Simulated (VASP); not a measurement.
A run of VASP 6.6.1 is set up as follows.

Contents of INCAR:

```
SYSTEM = InP
GGA = PS ; LSORBIT = .True.
MAGMOM = 0 0 0 0 0 0 ; LORBIT = 11
ISMEAR = 0 ; SIGMA = 0.03
LWAVE = .False. ; LCHARG = .False.
ISIF = 2 ; PREC = Accurate
LASPH = .True. ; LREAL = .False.
ALGO = Normal ; EDIFF = 1E-8
NELM = 200 ; GGA_COMPAT = .False.
ENCUT = 580 ; EFERMI = MIDGAP
KPAR = 2 ; NBANDS = 58
ADDGRID = .False.
```

The input KPOINTS:

```
Automatic mesh
0
Gamma
  10 10 10
  0 0 0
```

File POSCAR:

```
InP
1.0
    0.0000000000      2.9305000000      2.9011950000
    2.9305000000      0.0000000000      2.9011950000
    2.9305000000      2.9305000000      0.0000000000
In P
1 1
Direct
    0.0000000000      0.0000000000      0.0000000000
    0.7636495500      0.7636495500      0.7363504500
```

Potentials or basis: VASP PAW PBE potentials, release 64 (In_d, P).

Launch:

```sh
$ cat potpaw_PBE.64/In_d/POTCAR potpaw_PBE.64/P/POTCAR > POTCAR
$ mpirun -np 2 vasp_ncl > vasp.out
```

(1) What does it give for the net moment?

(2) Predict the pressure.

Results:

(1) 0.00 μB per cell.

(2) 1.4 GPa.

Caveat: the cell differs from its parent crystal (last atom moved by 0.08 Å along z, cell strained by -1.0% along z); the PAW data sets were made with another functional, which shifts forces and pressure a little.

Time and hardware: the PBEsol single point with spin-orbit coupling behind this (2 atoms in its input) took 17 min on 2 MPI ranks of AMD EPYC 7R13 (Zen 3). The host was shared, so the time is rough.
